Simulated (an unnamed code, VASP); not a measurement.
## Two plane-wave programs on TiB2

INCAR

```
ALGO = Normal
EDIFF = 1E-6
EDIFFG = -0.002
ENCUT = 600
IBRION = 2
ISIF = 3
ISMEAR = 0
LASPH = True
LCHARG = False
LREAL = False
LWAVE = False
NELM = 80
NSW = 100
PREC = Accurate
SIGMA = 0.1
```

KPOINTS

```
k-points
0
Gamma
  24 24 18
```

Contents of POSCAR:

```
TiB2
1.0
    2.9949342193      0.0000000029      0.0000000000
   -1.4974671121      2.5936891152      0.0000000000
    0.0000000000      0.0000000000      3.1572745920
Ti B
1 2
Direct
    0.0000000000      0.0000000000      0.0000000000
    0.3333333333      0.6666666667      0.5000000000
    0.6666666667      0.3333333333      0.5000000000
```

Input for the unnamed code:

```yaml
crystal:
  lattice:
    - [2.9949342193, 2.9e-09, 0.0]
    - [-1.4974671121, 2.5936891152, 0.0]
    - [0.0, 0.0, 3.157274592]
  atoms:
    - { symbol: Ti, position: [0.0, 0.0, 0.0] }
    - { symbol: B, position: [0.3333333333, 0.6666666667, 0.5] }
    - { symbol: B, position: [0.6666666667, 0.3333333333, 0.5] }
basis:
  ecutwfc: 420
kpoints:
  mp_grid: { grid: [24, 24, 18] }
hamiltonian:
  xc: lda
  pseudopotentials: { kind: paw, paw: { folder: soft_1 } }
scf:
  occupations: { method: gaussian, width: 0.1 }
output:
  forces: true
  stress: true
  eigenvalues: true
relax:
  adjacent_minimum: "off"
  f_tol: 0.002
  max_steps: 80
  cell: { stress_tol: 0.02 }
```

Alike in both runs: task relaxation of cell and atoms; functional LDA; k mesh 24 × 24 × 18; occupations gaussian, width 0.1 eV; no spin polarisation.

```csv
,VASP,unnamed code
version,VASP 6.6.1,unnamed code
potentials or method,"VASP PAW LDA potentials, release 64 (Ti_sv, B)","scalar-relativistic, plane waves, PAW"
plane-wave cutoff (eV),600,420
valence electrons in the cell,18,18
```

The unnamed code gave:

* gap on the k mesh at the Fermi level, each at its own relaxed structure (eV): none
* relaxed volume (Å³/atom): 8.18
* relaxed length of the cell vector where the two differ most in proportion (Å): 3.159

Task: Estimate VASP's values.

Result: gap on the k mesh at the Fermi level, each at its own relaxed structure (eV): none; relaxed volume (Å³/atom): 8.19; relaxed length of the cell vector where the two differ most in proportion (Å): 3.162.

The unnamed code warns that its potentials were made for another functional, while VASP's fit it. LDA's correlation is that of Perdew and Zunger in VASP and of Perdew and Wang (1992) in the unnamed code. A gap of «none» marks a metal or a gap that the smearing closes.

Run times:

|  | unnamed code | VASP |
| --- | --- | --- |
| wall time | 14 s | not given |
| run on | 4 threads | 1 core |
| processor | Intel Xeon Platinum 8259CL (Skylake/Cascade Lake) | Intel Xeon 8259CL |
| launch command | `dft run input.yaml --threads 4 --pin off --max-ram 10240MiB --backend cpu --events-out ev --progress --plain --runs-dir out` | `mpirun -np 1 vasp_std > vasp.out` |

Each run was timed once on a host shared with other jobs, which can slow it. The unnamed code's time covers its whole relaxation, of 4 steps. The unnamed code was a development build. These times show the scale of the cost.
